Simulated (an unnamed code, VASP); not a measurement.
**Ga2O3 in VASP and in the unnamed code**

File INCAR:

```
ALGO = Normal
EDIFF = 1E-6
ENCUT = 520
GGA = PE
ISIF = 2
ISMEAR = -1
LASPH = True
LCHARG = True
LELF = True
LREAL = False
LVHAR = True
LWAVE = False
NBANDS = 55
NELM = 60
PREC = Accurate
SIGMA = 0.02
```

The input KPOINTS:

```
k-points
0
Gamma
  6 6 6
```

POSCAR

```
Ga2O3
1.0
    2.4673371466      1.4245177658      4.4358375795
   -2.4673371466      1.4245177658      4.4358375795
    0.0000000000     -2.8490355315      4.4358375795
Ga O
4 6
Direct
    0.8553712405      0.8553712405      0.8553712405
    0.3553712405      0.3553712405      0.3553712405
    0.1446287595      0.1446287595      0.1446287595
    0.6446287595      0.6446287595      0.6446287595
    0.4463552219      0.0536447781      0.7500000000
    0.0536447781      0.7500000000      0.4463552219
    0.5536447781      0.9463552219      0.2500000000
    0.2500000000      0.5536447781      0.9463552219
    0.9463552219      0.2500000000      0.5536447781
    0.7500000000      0.4463552219      0.0536447781
```

Input for the unnamed code:

```yaml
crystal:
  lattice:
    - [2.4673371466, 1.4245177658, 4.4358375795]
    - [-2.4673371466, 1.4245177658, 4.4358375795]
    - [0.0, -2.8490355315, 4.4358375795]
  atoms:
    - { symbol: Ga, position: [0.8553712405, 0.8553712405, 0.8553712405] }
    - { symbol: Ga, position: [0.3553712405, 0.3553712405, 0.3553712405] }
    - { symbol: Ga, position: [0.1446287595, 0.1446287595, 0.1446287595] }
    - { symbol: Ga, position: [0.6446287595, 0.6446287595, 0.6446287595] }
    - { symbol: O, position: [0.4463552219, 0.0536447781, 0.75] }
    - { symbol: O, position: [0.0536447781, 0.75, 0.4463552219] }
    - { symbol: O, position: [0.5536447781, 0.9463552219, 0.25] }
    - { symbol: O, position: [0.25, 0.5536447781, 0.9463552219] }
    - { symbol: O, position: [0.9463552219, 0.25, 0.5536447781] }
    - { symbol: O, position: [0.75, 0.4463552219, 0.0536447781] }
kpoints:
  mp_grid: { grid: [6, 6, 6] }
  band_path:
    path:
      - [0.0, 0.0, 0.0]
      - [0.5, 0.5, 0.5]
      - [0.764580087, 0.235419913, 0.5]
      - [0.5, -0.235419913, 0.235419913]
      - [0.5, 0.0, 0.0]
      - [0.3677099565, -0.3677099565, 0.0]
      - [0.6322900435, 0.0, 0.3677099565]
      - [0.5, 0.0, 0.5]
      - [0.0, 0.166667, -0.166667]
    npoints: 1
hamiltonian:
  xc: pbe
scf:
  occupations: { method: fermi_dirac, width: 0.02 }
  n_extra_bands: 6
output:
  forces: true
  stress: true
  eigenvalues: true
```

Change from the starting cell: hydrostatic strain -1.0%.

Alike in both runs: task single point; functional PBE; k mesh 6 × 6 × 6; occupations fermi-dirac, width 0.02 eV; no spin polarisation.

```csv
,VASP,unnamed code
version,VASP 6.6.1,unnamed code
potentials or method,"VASP PAW PBE potentials, release 64 (Ga_d, O)","plane waves, PAW"
plane-wave cutoff (eV),520,420
valence electrons in the cell,88,88
```

```csv
,VASP,unnamed code,unnamed code less VASP
gap on the k mesh at the Fermi level (eV),3.18,3.18,+0.006
pressure (GPa),18.3,17.2,-1.12
"traceless stress, the component that is largest in VASP (GPa)",-1.43,-1.36,+0.066
rms of the force components (eV/Å),0.033,0.025,-0.0082
```

Atom by atom the forces differ by 0.010 eV/Å (rms over components). With one functional, cell and mesh, what is left measures potentials, basis and numerics.

How long it took:

- unnamed code: 4.3 s of wall time on 2 threads of an AMD EPYC 7R13 (Zen 3), started by `dft run input.yaml --threads 2 --pin off --max-ram 20275MiB --backend cpu --events-out ev --progress --plain --runs-dir out`.

Each run was timed once on a shared host, so it is rough. A time includes anything else that the run computed. The unnamed code was a development build.
